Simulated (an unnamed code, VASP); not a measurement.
# GaAs in VASP and in the unnamed code

```
CELL_PARAMETERS angstrom
0.00000 2.94641 2.73384
2.94641 0.00000 2.73384
2.94641 2.94641 0.00000
ATOMIC_POSITIONS crystal
Ga 0.00000 0.00000 0.00000
As 0.25000 0.25000 0.25000
```

Change from the starting cell: epitaxial_xy strain +4.0%.

Alike in both runs: task single point; functional HSE06; k mesh 6 × 6 × 6; occupations fermi-dirac, width 0.02 eV; no spin polarisation.

```csv
,VASP,unnamed code
version,VASP 6.6.1,unnamed code
potentials or method,"VASP PAW PBE potentials, release 64 (Ga_d, As)","plane waves, PAW"
plane-wave cutoff (eV),520,420
valence electrons in the cell,18,28
```

VASP gave:

```
pressure (GPa)                                                : -2.5
traceless stress, the component that is largest in VASP (GPa) : 2.95
```

Task: Which values does the unnamed code return?

Result: Pressure (GPa): -2.4; traceless stress, the component that is largest in VASP (GPa): 2.93.

VASP's potentials hold 18 valence electrons a cell and the unnamed code's 28, so a difference there can come from the potentials and not from the codes. The unnamed code's warnings: stress exchange threshold loose, stress scf threshold loose.

Time and hardware:

|  | VASP | unnamed code |
| --- | --- | --- |
| wall time | not given | 34 s |
| run on | 4 cores (one MPI rank each) | 2 threads |
| processor | Intel Xeon Platinum 8259CL (Skylake/Cascade Lake) | AMD EPYC 7R13 (Zen 3) |
| GPUs | none | 1 NVIDIA H100 GPU |
| launch command | `mpirun -np 4 vasp_std > vasp.out` | not recorded |

Each run was timed once on a shared host, so it is rough. A run may also have computed things that aren't shown. The unnamed code was a development build. These times show the scale of the cost.
